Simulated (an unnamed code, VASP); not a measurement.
One calculation of Cs, two programs

File INCAR:

```
SYSTEM = Cs
ALGO = Normal
EDIFF = 1E-7
EDIFFG = -0.01
ENCUT = 500
GGA = PE
GGA_COMPAT = .FALSE.
IBRION = 2
ISIF = 3
ISMEAR = 0
LASPH = .TRUE.
LCHARG = .FALSE.
LREAL = .FALSE.
LWAVE = .FALSE.
NELM = 120
NELMIN = 4
NSW = 65
PREC = Accurate
SIGMA = 0.1
```

File KPOINTS:

```
k-points
0
G
  9 9 2
  0 0 0
```

File POSCAR:

```
Cs
1.0
    5.4761060481      0.0000000000      0.0000000000
   -2.7380530240      4.7424469515      0.0000000000
    0.0000000000      0.0000000000     27.0225693469
Cs
6
Direct
    0.0000000000      0.0000000000      0.0000000000
    0.3333333333      0.6666666667      0.1666666667
    0.6666666667      0.3333333333      0.3333333333
    0.0000000000      0.0000000000      0.5000000000
    0.6666666667      0.3333333333      0.6666666667
    0.3333333333      0.6666666667      0.8333333333
```

Input for the unnamed code:

```yaml
crystal:
  lattice:
    - [5.4761060481, 0.0, 0.0]
    - [-2.738053024, 4.7424469515, 0.0]
    - [0.0, 0.0, 27.0225693469]
  atoms:
    - { symbol: Cs, position: [0.0, 0.0, 0.0] }
    - { symbol: Cs, position: [0.3333333333, 0.6666666667, 0.1666666667] }
    - { symbol: Cs, position: [0.6666666667, 0.3333333333, 0.3333333333] }
    - { symbol: Cs, position: [0.0, 0.0, 0.5] }
    - { symbol: Cs, position: [0.6666666667, 0.3333333333, 0.6666666667] }
    - { symbol: Cs, position: [0.3333333333, 0.6666666667, 0.8333333333] }
basis:
  ecutwfc: 420
kpoints:
  mp_grid: { grid: [9, 9, 2] }
hamiltonian:
  xc: pbe
scf:
  occupations: { method: gaussian, width: 0.1 }
output:
  forces: true
  stress: true
  eigenvalues: true
  populations: true
relax:
  adjacent_minimum: "off"
  f_tol: 0.01
  max_steps: 45
  cell: { stress_tol: 0.05 }
```

Alike in both runs: task relaxation of cell and atoms; functional PBE; k mesh 9 × 9 × 2; occupations gaussian, width 0.1 eV; no spin polarisation.

|  | VASP | unnamed code |
| --- | --- | --- |
| version | VASP 6.6.1 | unnamed code |
| potentials or method | VASP PAW PBE potentials, release 64 (Cs_sv) | scalar-relativistic, plane waves, PAW |
| plane-wave cutoff (eV) | 500 | 420 |
| valence electrons in the cell | 54 | 54 |

```csv
,VASP,unnamed code,unnamed code less VASP
"gap on the k mesh at the Fermi level, each at its own relaxed structure (eV)",none,none,-
relaxed volume (Å³/atom),116.96,116.96,0.000
relaxed length of the cell vector where the two differ most in proportion (Å),5.476,5.476,0.0000
```

A gap of «none» marks a metal or a gap that the smearing closes.

Neither program's run includes spin-orbit coupling. Noted on VASP's run: the relaxation stopped at its first step, so nothing moved.

Time and hardware:

|  | unnamed code | VASP |
| --- | --- | --- |
| wall time | 44 s | not given |
| run on | 1 thread | 1 core |
| processor | AMD EPYC 9R45 (Zen 5) | virtual AMD Turin |
| launch command | `dft run input.yaml --threads 1 --pin off --max-ram 2560MiB --backend cpu --events-out ev --progress --plain --runs-dir out` | `mpirun -np 1 vasp_std > vasp.out` |

Each time is that of a single run on a shared host, so it is rough. The unnamed code's time covers its whole relaxation, of 2 steps. The unnamed code was a development build.
